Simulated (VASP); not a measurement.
Here is a VASP 6.6.1 calculation.

INCAR

```
SYSTEM = Al2Zn
ALGO = Fast
EDIFF = 1E-6
ENCUT = 520
GGA = CA
ISIF = 2
ISMEAR = 0
LASPH = .True.
LCHARG = .False.
LREAL = .False.
LWAVE = .False.
NBANDS = 16
NELM = 80
PREC = Accurate
SIGMA = 0.15
```

The input KPOINTS:

```
k-points
0
Gamma
  18 18 8
  0 0 0
```

The input POSCAR:

```
Al2Zn
1.0
    2.5354698831      0.0000000000      0.0000000000
   -1.2677349415      2.1957813293      0.0000000000
    0.0000000000      0.0000000000      6.8434867614
Al Zn
2 1
Direct
    0.3333333333      0.6666666667      0.3282219152
    0.6666666667      0.3333333333      0.6717780848
    0.0000000000      0.0000000000      0.0000000000
```

Potentials or basis: VASP PAW LDA potentials, release 64 (Al, Zn).

Run with:

```bash
$ cat potpaw_LDA.64/Al/POTCAR potpaw_LDA.64/Zn/POTCAR > POTCAR
$ mpirun -np 1 vasp_std > vasp.out
```

Task: Predict the pressure.

Result: 25.6 GPa.

Task: Predict the band gap on the k mesh.

Result: Zero (bands 9 and 10 overlap by 3.02 eV).

Task: Predict the largest force.

Result: 0.122 eV/Å.

Forces in eV/Å, atoms in the order of the input:
```
Al   0.000  0.000  0.122
Al   0.000  0.000 -0.122
Zn   0.000  0.000  0.000
```

Caveat: the stress differs along the axes, from 14 to 32 GPa.

Timing: the LDA single point behind this (3 atoms in its input) took 71 s (wall time) on one MPI rank of AMD EPYC 9R45 (Zen 5). The host was shared, so the time is rough.
